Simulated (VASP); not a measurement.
# Al2Si (F-43m) in VASP: further runs

The runs below take Al2Si through single point, relaxation of cell and atoms, with PBE.

Program: VASP 6.6.1. These are calculated values, not measurements. Logs are shortened: lines on timing, memory, paths and dates and some standing lists are left out, and cuts for length are marked.

### 1 The cell of the first run

Symmetry: F-43m, No. 216, cubic system. The conventional cell has a = 6.115 Å, b = 6.115 Å, c = 6.115 Å, α = 90.00°, β = 90.00°, γ = 90.00°. Within 3.5 Å of Al (site symmetry -43m) lie 4 Al at 2.65 Å and 6 Si at 3.06 Å. Within 3.5 Å of Al (site symmetry -43m) lie 4 Al at 2.65 Å and 4 Si at 2.65 Å. Si (site symmetry -43m) has 10 Al at 2.65 to 3.06 Å within 3.5 Å.

The cell was generated, and may not be a known phase.

### 2 Single point, PBE

INCAR

```
SYSTEM = Al2Si
ALGO     = Fast           ! electronic algorithm
EDIFF    = 1E-7           ! SCF threshold, eV
ENCUT    = 520            ! plane-wave cutoff, eV
GGA      = PE             ! functional
ISIF     = 2              ! what is computed and relaxed
ISMEAR   = 0              ! smearing method
LASPH    = .True.         ! aspherical terms in the spheres
LCHARG   = .False.        ! write CHGCAR
LREAL    = .False.        ! projectors in reciprocal space
LWAVE    = .False.        ! write WAVECAR
NBANDS   = 12             ! bands
NELM     = 100            ! most SCF steps
PREC     = Accurate       ! precision mode
SIGMA    = 0.1            ! smearing width, eV
```

KPOINTS

```
k-points
0
Gamma
  14 14 14
  0 0 0
```

POSCAR

```
Al2Si
1.0
    0.0000000000      3.0575494788      3.0575494788
    3.0575494788      0.0000000000      3.0575494788
    3.0575494788      3.0575494788      0.0000000000
Al Si
2 1
Direct
    0.7500000000      0.7500000000      0.7500000000
    0.5000000000      0.5000000000      0.5000000000
    0.2500000000      0.2500000000      0.2500000000
```

Potentials or basis: VASP PAW PBE potentials, release 64 (Al, Si).

Launch:

```console
> cat potpaw_PBE.64/Al/POTCAR potpaw_PBE.64/Si/POTCAR > POTCAR
> mpirun -np 1 vasp_std > vasp.out
```

OUTCAR:

```text
SYSTEM = Al2Si
   EDIFF = 1E-7
   ENCUT = 520
   GGA = PE
   ISIF = 2
   ISMEAR = 0
   LASPH = .True.
   LREAL = .False.
   NELM = 100
   PREC = Accurate

 ion  position               nearest neighbor table
   1  0.750  0.750  0.750-   2 2.65   2 2.65   2 2.65   2 2.65   3 3.06   3 3.06   3 3.06   3 3.06
                             3 3.06   3 3.06
   2  0.500  0.500  0.500-   3 2.65   1 2.65   3 2.65   1 2.65   3 2.65   3 2.65   1 2.65   1 2.65

   3  0.250  0.250  0.250-   2 2.65   2 2.65   2 2.65   2 2.65   1 3.06   1 3.06   1 3.06   1 3.06
                             1 3.06   1 3.06

  LATTYP: Found a face centered cubic cell.
 ALAT       =     6.1150989576

  Lattice vectors:

 A1 = (   0.0000000000,   3.0575494788,   3.0575494788)
 A2 = (   3.0575494788,   0.0000000000,   3.0575494788)
 A3 = (   3.0575494788,   3.0575494788,   0.0000000000)

Analysis of symmetry for initial positions (statically):
=====================================================================
 Subroutine PRICEL returns:
 Original cell was already a primitive cell.

 Routine SETGRP: Setting up the symmetry group for a
 face centered cubic supercell.

 Subroutine GETGRP returns: Found 24 space group operations
 (whereof 24 operations were pure point group operations)
 out of a pool of 48 trial point group operations.

The static configuration has the point symmetry T_d .

Analysis of symmetry for dynamics (positions and initial velocities):
=====================================================================
 Subroutine PRICEL returns:
 Original cell was already a primitive cell.

 Routine SETGRP: Setting up the symmetry group for a
 face centered cubic supercell.

 Subroutine GETGRP returns: Found 24 space group operations
 (whereof 24 operations were pure point group operations)
 out of a pool of 48 trial point group operations.

The dynamic configuration has the point symmetry T_d .

 Subroutine INISYM returns: Found 24 space group operations
 (whereof 24 operations are pure point group operations),
 and found     1 'primitive' translations

----------------------------------------------------------------------------------------

                                     Primitive cell

  volume of cell :      57.1677

  direct lattice vectors                    reciprocal lattice vectors
     0.000000000  3.057549479  3.057549479    -0.163529651  0.163529651  0.163529651
     3.057549479  0.000000000  3.057549479     0.163529651 -0.163529651  0.163529651
     3.057549479  3.057549479  0.000000000     0.163529651  0.163529651 -0.163529651

  length of vectors
     4.324027941  4.324027941  4.324027941     0.283241665  0.283241665  0.283241665

  position of ions in fractional coordinates (direct lattice)
     0.750000000  0.750000000  0.750000000
     0.500000000  0.500000000  0.500000000
     0.250000000  0.250000000  0.250000000

  ion indices of the primitive-cell ions
   primitive index   ion index
                 1           1
                 2           2
                 3           3

----------------------------------------------------------------------------------------

 KPOINTS: k-points

Automatic generation of k-mesh.
 Grid dimensions read from file:
 generate k-points for:   14   14   14

 Generating k-lattice:

  Cartesian coordinates                     Fractional coordinates (reciprocal lattice)
    -0.011680689  0.011680689  0.011680689     0.071428571  0.000000000  0.000000000
     0.011680689 -0.011680689  0.011680689     0.000000000  0.071428571  0.000000000
     0.011680689  0.011680689 -0.011680689     0.000000000  0.000000000  0.071428571

  Length of vectors
     0.020231547  0.020231547  0.020231547

  Shift w.r.t. Gamma in fractional coordinates (k-lattice)
     0.000000000  0.000000000  0.000000000

 Subroutine IBZKPT returns following result:
 ===========================================

 Found    104 irreducible k-points:

 Following reciprocal coordinates:
            Coordinates               Weight
  0.000000  0.000000  0.000000      1.000000
  0.071429  0.000000  0.000000      8.000000
  0.142857  0.000000  0.000000      8.000000
  0.214286  0.000000  0.000000      8.000000
  0.285714  0.000000  0.000000      8.000000
  0.357143  0.000000  0.000000      8.000000
[... 16 lines left out ...]
  0.214286  0.142857  0.000000     24.000000
  0.285714  0.142857  0.000000     24.000000
 [... further k-points ...]
   k-points           NKPTS =    104   k-points in BZ     NKDIM =    104   number of bands    NBANDS=     12
   number of dos      NEDOS =    301   number of ions     NIONS =      3
   total plane-waves  NPLWV =  32768
   dimension x,y,z NGX =    32 NGY =   32 NGZ =   32
   dimension x,y,z NGXF=    64 NGYF=   64 NGZF=   64
   ions per type =               2   1
   NGX,Y,Z   is equivalent  to a cutoff of  12.30, 12.30, 12.30 a.u.
   NGXF,Y,Z  is equivalent  to a cutoff of  24.61, 24.61, 24.61 a.u.
 SYSTEM =  Al2Si
   PREC   = accura    normal or accurate (medium, high low for compatibility)
   ISTART =      0    job   : 0-new  1-cont  2-samecut
   ICHARG =      2    charge: 1-file 2-atom 10-const
   ISPIN  =      1    spin polarized calculation?
   LNONCOLLINEAR =      F non collinear calculations
   LSORBIT =      F    spin-orbit coupling
   LASPH  =      T    aspherical Exc in radial PAW
   ENCUT  =  520.0 eV  38.22 Ry    6.18 a.u.   8.04  8.04  8.04*2*pi/ulx,y,z
   NELM   =    100;   NELMIN=  2; NELMDL= -5     # of ELM steps
   EDIFF  = 0.1E-06   stopping-criterion for ELM
   LREAL  =      F    real-space projection
   EDIFFG = 0.1E-05   stopping-criterion for IOM
   NSW    =      0    number of steps for IOM
   IBRION =     -1    ionic relax: 0-MD 1-quasi-New 2-CG
   NFREE  =      0    steps in history (QN), initial steepest desc. (CG)
   ISIF   =      2    stress and relaxation
   ISYM   =      2    0-nonsym 1-usesym 2-fastsym
   POTIM  = 0.5000    time-step for ionic-motion
   TEBEG  =    0.0;   TEEND  =   0.0 temperature during run
   PSTRESS=    0.0 pullay stress
   NELECT =      10.0000    total number of electrons
   NUPDOWN=      -1.0000    fix difference up-down
   EMIN   =  10.00;   EMAX   =-10.00  energy-range for DOS
   EFERMI =   0.00;   METHOD = LEGACY
   ISMEAR =     0;   SIGMA  =   0.10  broadening in eV -4-tet -1-fermi 0-gaus
   EFERMI_NEDOS =   21; number of points for ismear=-14 and -15
   IALGO  =     68    algorithm
   IMIX   =      4    mixing-type and parameters
     AMIX     =   0.40;   BMIX     =  1.00
     AMIX_MAG =   1.60;   BMIX_MAG =  1.00
  volume/ion in A,a.u.               =      19.06       128.60
  Fermi-wavevector in a.u.,A,eV,Ry     =   0.915570  1.730176 11.405323  0.838268
  Thomas-Fermi vector in A             =   2.040326
   LORBIT       =      0    0 simple, 1 ext, 2 COOP (PROOUT), +10 PAW based schemes
   GGA     = PE    functional components
   LHFCALC =     F    Hartree Fock is set to
   AEXX    =    0.0000 exact exchange contribution
   IVDW    =     0    specifies the selected vdW correction
   LEPSILON=     F    determine dielectric tensor
   LRPA    =     F    only Hartree local field effects (RPA)
 non-spin polarized calculation
 RMM-DIIS sequential band-by-band and
 Gauss-broadening in eV      SIGMA  =   0.10
  energy-cutoff  :      520.00
  volume of cell :       57.17
 maximum number of plane-waves:      1572
   NGX = 17   NGY = 17   NGZ = 17

 number of electron      10.0000000 magnetization

 Free energy of the ion-electron system (eV)
  ---------------------------------------------------
  ext. energy  EPLUGINS =         0.00000000
  ---------------------------------------------------
  free energy    TOTEN  =       -12.02627093 eV

  energy without entropy =      -12.01950723  energy(sigma->0) =      -12.02288908

 E-fermi :   6.5564     XC(G=0):  -9.6235

 val. band max:        6.5518913121   @ k =  -0.1429   0.0714   0.0000
 cond. band min:       6.5710151246   @ k =   0.5000   0.4286   0.0714
 fundamental gap:      0.0191238126
 Fermi energy:         6.5563952542

 k-point     1 :       0.0000    0.0000    0.0000
  band No.  band energies     occupation
      1      -4.6271      2.00000
      2       5.5615      2.00000
      3       5.5615      2.00000
      4       5.5615      2.00000
      5       5.7381      2.00000
      6       7.0802      0.00000
      7       7.0802      0.00000
      8       7.0803      0.00000
      9      10.6390      0.00000
     10      11.1492      0.00000
     11      11.1493      0.00000
     12      11.3239      0.00000

 k-point     2 :       0.0714    0.0000    0.0000
  band No.  band energies     occupation
      1      -4.5708      2.00000
      2       4.5712      2.00000
      3       5.4718      2.00000
      4       5.4718      2.00000
      5       6.2379      1.99999
      6       7.1882      0.00000
      7       7.1882      0.00000
      8       7.4048      0.00000
      9      10.4558      0.00000
     10      10.4558      0.00000
     11      10.9273      0.00000
     12      11.2416      0.00000

 k-point     3 :       0.1429    0.0000    0.0000
  band No.  band energies     occupation
      1      -4.4028      2.00000
      2       3.4035      2.00000
      3       5.2810      2.00000
      4       5.2810      2.00000
      5       6.1974      2.00000
      6       7.3658      0.00000
      7       7.3658      0.00000
      8       8.1547      0.00000
      9       9.9989      0.00000
     10       9.9989      0.00000
     11      10.9712      0.00000
     12      11.8517      0.00000
[... 286 lines left out ...]
 k-point    23 :       0.2143    0.1429    0.0000
  band No.  band energies     occupation
      1      -4.1243      2.00000
      2       2.9782      2.00000
      3       4.2993      2.00000
      4       4.3560      2.00000
      5       5.5009      2.00000
      6       7.8825      0.00000
      7       8.3743      0.00000
      8       8.6975      0.00000
      9       9.2953      0.00000
     10      11.2582      0.00000
     11      11.9710      0.00000
     12      12.6553      0.00000

 k-point    24 :       0.2857    0.1429    0.0000
  band No.  band energies     occupation
      1      -3.8134      2.00000
      2       1.9620      2.00000
      3       4.0495      2.00000
      4       4.1168      2.00000
      5       5.5054      2.00000
      6       7.8613      0.00000
      7       8.3330      0.00000
      8       8.6496      0.00000
      9       9.9262      0.00000
     10      11.4815      0.00000
     11      12.1725      0.00000
     12      13.7825      0.00000

 [... further k-points ...]
[... 5 lines left out ...]
  --------------------------------------------------------------------------------------
  -------------------------------------------------------------------------------------
  Total        0.0022500      0.0022500      0.0022500      0.0000000     -0.0000000     -0.0000000
  in kB        0.0630585      0.0630585      0.0630585      0.0000000     -0.0000000     -0.0000000
  external PRESSURE =       0.0630585 kB  Pullay stress =       0.0000000 kB

 VOLUME and BASIS-vectors are now :
 -----------------------------------------------------------------------------
  energy-cutoff  :      520.00
  volume of cell :       57.17
      direct lattice vectors                 reciprocal lattice vectors
     0.000000000  3.057549479  3.057549479    -0.163529651  0.163529651  0.163529651
     3.057549479  0.000000000  3.057549479     0.163529651 -0.163529651  0.163529651
     3.057549479  3.057549479  0.000000000     0.163529651  0.163529651 -0.163529651

 POSITION                                       TOTAL-FORCE (eV/Angst)
 -----------------------------------------------------------------------------------
      4.58632      4.58632      4.58632         0.000000      0.000000      0.000000
      3.05755      3.05755      3.05755        -0.000000     -0.000000     -0.000000
      1.52877      1.52877      1.52877        -0.000000     -0.000000     -0.000000
 -----------------------------------------------------------------------------------
    total drift:                                0.000000      0.000000      0.000000

  FREE ENERGIE OF THE ION-ELECTRON SYSTEM (eV)
  ---------------------------------------------------
  free  energy   TOTEN  =       -12.0262709266 eV

  energy  without entropy=      -12.0195072340  energy(sigma->0) =      -12.02288908
```

Wall time 39 s (1 thread of AMD EPYC 9R45 (Zen 5), shared host); peak memory 0.18 GiB.

What came out:

```
Free energy            : -12.0263 eV
Pressure               : 0.0 GPa
Band gap on the k mesh : zero (bands 5 and 6 overlap by 0.75 eV)
```

### 3 Single point, PBE

INCAR

```
PREC     = Accurate       # precision mode
ENCUT    = 520            # plane-wave cutoff, eV
EDIFF    = 1E-6           # SCF threshold, eV
ISMEAR   = 0              # smearing method
SIGMA    = 0.2            # smearing width, eV
LREAL    = F              # projectors in reciprocal space
LASPH    = T              # aspherical terms in the spheres
NELM     = 100            # most SCF steps
ALGO     = Fast           # electronic algorithm
ISIF     = 2              # what is computed and relaxed
LWAVE    = F              # write WAVECAR
LCHARG   = T              # write CHGCAR
GGA      = PE             # functional
LELF     = T              # ELF
LVHAR    = T            
NBANDS   = 19             # bands
```

KPOINTS

```
regular mesh
0
Gamma
  6 6 6
```

POSCAR

```
Al2Si
1.0
    0.0000000000      3.0575494788      3.0575494788
    3.0575494788      3.0575494788      0.0000000000
   -3.0575494788      6.1150989577     -3.0575494788
Al Si
4 2
Direct
    0.1250000000      0.1250000000      0.6250000000
    0.6250000000      0.6250000000      0.1250000000
    0.7500000000      0.7500000000      0.7500000000
    0.2500000000      0.2500000000      0.2500000000
    0.3750000000      0.3750000000      0.8750000000
    0.8750000000      0.8750000000      0.3750000000
```

Potentials or basis: VASP PAW PBE potentials, release 64 (Al, Si).

Launch:

```console
> cat potpaw_PBE.64/Al/POTCAR potpaw_PBE.64/Si/POTCAR > POTCAR
> mpirun -np 1 vasp_std > vasp.out
```

Wall time 41 s (1 thread of AMD EPYC 9R45 (Zen 5), shared host); peak memory 0.21 GiB.

The run converged, but its numbers aren't listed here, since they failed a check.

Caveat: the result breaks the symmetry of the cell.

### 4 Relaxation of cell and atoms, PBE

This run uses another cell than the first one, of 19.00 Å³/atom.

INCAR

```
SYSTEM = Al2Si
PREC = Accurate
ENCUT = 600
EDIFF = 1E-6
ISMEAR = 0
SIGMA = 0.1
LREAL = .False.
LASPH = .True.
NELM = 60
ALGO = Normal
ISIF = 3
LWAVE = .False.
LCHARG = .False.
GGA = PE
IBRION = 2
NSW = 100
EDIFFG = -0.01
```

KPOINTS

```
regular mesh
0
Gamma
  14 14 14
  0 0 0
```

POSCAR

```
Al2Si
1.0
    0.0000000000      3.0546816910      3.0546816910
    3.0546816910      0.0000000000      3.0546816910
    3.0546816910      3.0546816910      0.0000000000
Al Si
2 1
Direct
    0.7500000000      0.7500000000      0.7500000000
    0.5000000000      0.5000000000      0.5000000000
    0.2500000000      0.2500000000      0.2500000000
```

Launch:

```console
> cat potpaw_PBE.64/Al/POTCAR potpaw_PBE.64/Si/POTCAR > POTCAR
> mpirun -np 1 vasp_std > vasp.out
```

Wall time 49 s (1 thread of AMD EPYC 9R45 (Zen 5), shared host); peak memory 0.21 GiB.

Results (log left out):

```
Free energy                           : -12.0264 eV
Relaxed volume                        : 19.06 Å³/atom
Relaxed cell                          : a = 4.324 Å, b = 4.324 Å, c = 4.324 Å, α = 60.00°, β = 60.00°, γ = 60.00°
Space group after relaxing (to 0.1 Å) : F-43m (No. 216)
Energy gained by relaxing             : 0.0 meV/atom
Ionic steps                           : 2
Pressure after relaxing               : 0.0 GPa
Band gap on the k mesh                : zero (bands 5 and 6 overlap by 0.75 eV)
```

Final structure:
```cif
data_structure
_symmetry_space_group_name_H-M 'P 1'
_symmetry_Int_Tables_number 1
_cell_length_a 4.3242
_cell_length_b 4.3242
_cell_length_c 4.3242
_cell_angle_alpha 60.000
_cell_angle_beta 60.000
_cell_angle_gamma 60.000
_cell_volume 57.18
loop_
_atom_site_label
_atom_site_type_symbol
_atom_site_fract_x
_atom_site_fract_y
_atom_site_fract_z
_atom_site_occupancy
Al1 Al 0.75000 0.75000 0.75000 1
Al2 Al 0.50000 0.50000 0.50000 1
Si1 Si 0.25000 0.25000 0.25000 1
```

Levels at points of the mesh, in eV from the Fermi level:
```csv
k point,band 3,band 4,band 5,band 6,band 7,band 8
"(0.00, 0.00, 0.00)",-0.99,-0.99,-0.82,0.52,0.52,0.52
"(0.50, 0.00, 0.00)",-1.78,-1.78,-1.00,0.04,0.04,2.18
"(0.50, 0.50, 0.00)",-4.05,-3.64,-3.64,-0.45,5.39,5.39
```

The gap in the log of VASP goes by the Fermi energy; the results here count the filled bands.